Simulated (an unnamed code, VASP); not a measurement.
**SnSe2 in VASP and in the unnamed code**

The input INCAR:

```
ALGO = Normal
EDIFF = 1E-6
ENCUT = 500
GGA = PE
GGA_COMPAT = F
ISIF = 2
ISMEAR = 0
LASPH = T
LCHARG = F
LREAL = F
LWAVE = F
NBANDS = 20
NELM = 120
PREC = Accurate
SIGMA = 0.02
```

Contents of KPOINTS:

```
k-points
0
Gamma
  12 12 4
```

The input POSCAR:

```
SnSe2
1.0
    4.0265392004     -0.0002047209      0.0000000000
   -2.0134383700      3.3200958608      0.0000000000
    0.0000000000      0.0000000000      6.8591845606
Sn Se
1 2
Direct
    0.0000000000      0.0000000000      0.0000000000
    0.6662756459      0.3325247703      0.7702045118
    0.3337243541      0.6674752297      0.2297954882
```

Input for the unnamed code:

```yaml
crystal:
  lattice:
    - [4.0265392004, -0.0002047209, 0.0]
    - [-2.01343837, 3.3200958608, 0.0]
    - [0.0, 0.0, 6.8591845606]
  atoms:
    - { symbol: Sn, position: [0.0, 0.0, 0.0] }
    - { symbol: Se, position: [0.6662756459, 0.3325247703, 0.7702045118] }
    - { symbol: Se, position: [0.3337243541, 0.6674752297, 0.2297954882] }
basis:
  ecutwfc: 420
kpoints:
  mp_grid: { grid: [12, 12, 4] }
hamiltonian:
  xc: pbe
scf:
  occupations: { method: gaussian, width: 0.02 }
  mixing: { algorithm: msr1, beta: 0.1 }
output:
  forces: true
  eigenvalues: true
  stress: true
```

Alike in both runs: task single point; functional PBE; k mesh 12 × 12 × 4; occupations gaussian, width 0.02 eV; no spin polarisation.

|  | VASP | unnamed code |
| --- | --- | --- |
| version | VASP 6.6.1 | unnamed code |
| potentials or method | VASP PAW PBE potentials, release 64 (Sn_d, Se) | scalar-relativistic, plane waves, PAW |
| plane-wave cutoff (eV) | 500 | 420 |
| valence electrons in the cell | 26 | 46 |

The unnamed code gave:

- gap on the k mesh at the Fermi level (eV): 0.56
- pressure (GPa): -0.9
- traceless stress, the component that is largest in VASP (GPa): -1.78
- rms of the force components (eV/Å): 0.001

Task: What did VASP give for the same quantities?

Result: gap on the k mesh at the Fermi level (eV): 0.56; pressure (GPa): -0.8; traceless stress, the component that is largest in VASP (GPa): -1.78; rms of the force components (eV/Å): 0.006.

Atom by atom the forces differ by 0.005 eV/Å (rms over components). VASP's potentials hold 26 valence electrons a cell and the unnamed code's 46, so a difference there can come from the potentials and not from the codes.

How long it took:

- unnamed code: 26 s of wall time on 1 thread of an Intel Xeon Platinum 8488C (Sapphire Rapids), started by `dft run input.yaml --threads 1 --pin off --max-ram 2560MiB --backend cpu --events-out ev --progress --plain --runs-dir out`.

Each time is that of a single run on a shared host, so it is rough. A run may also have computed things that aren't shown. The unnamed code was a development build.
